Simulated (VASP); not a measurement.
## MnO2: single point with LDA

The system is MnO2.

```xyz
3
Lattice="3.0356 0.0000 0.0000 -1.5178 2.6289 0.0000 0.0000 0.0000 4.8897" Properties=species:S:1:pos:R:3 pbc="T T T"
Mn    0.0000    0.0000    2.4448
O     1.5178    0.8763    1.4361
O     0.0000    1.7526    3.4536
```

| Quantity | Value |
| --- | --- |
| Program | VASP 6.6.1 |
| Task | single point |
| Functional | LDA |
| Potentials or basis | VASP PAW LDA potentials, release 64 (Mn_pv, O) |
| Cutoff | 520 eV |
| k mesh | 11 × 11 × 6 |
| Occupations | fermi-dirac, width 0.03 eV |
| Spin | no spin polarisation |
| Dipole correction | no |
| Further INCAR settings | ALGO = Normal; EDIFF = 1e-06; NBANDS = 20 |

```json
{
 "Pressure": "-36.9 GPa",
 "Largest force": "2.708 eV/Å",
 "Band gap on the k mesh": "zero (an odd number of electrons rules out a gap without spin polarisation)"
}
```

Forces on the atoms (eV/Å):
```
Mn   0.000  0.000  0.000
O    0.000  0.000  2.708
O    0.000  0.000 -2.708
```

Stress tensor (GPa, compression positive):
```
-43.24   0.00   0.00
  0.00 -43.24   0.00
  0.00   0.00 -24.22
```

Levels at points of the mesh, in eV from the Fermi level:
| k point | band 11 | band 12 | band 13 | band 14 | band 15 | band 16 |
| --- | --- | --- | --- | --- | --- | --- |
| (0.00, 0.00, 0.00) | -1.15 | -0.62 | -0.62 | 0.65 | 2.60 | 2.60 |
| (0.00, 0.00, 0.50) | -1.48 | -0.63 | -0.63 | 0.75 | 2.63 | 2.63 |

It took 50 s on 1 thread of AMD EPYC 7R13 Processor (Zen 3), with other jobs on the host, peak memory 0.15 GiB.

Caveat: the cell stands under tension; an odd number of electrons without spin polarisation forces a metal; a magnetic or distorted state may lie lower; the run has no spin polarisation; semilocal functionals often make such compounds metallic where correlation or magnetic order opens a gap, which also shifts bond lengths. Spin polarisation is off, so any magnetic state and its effect on volume and gap are missing.
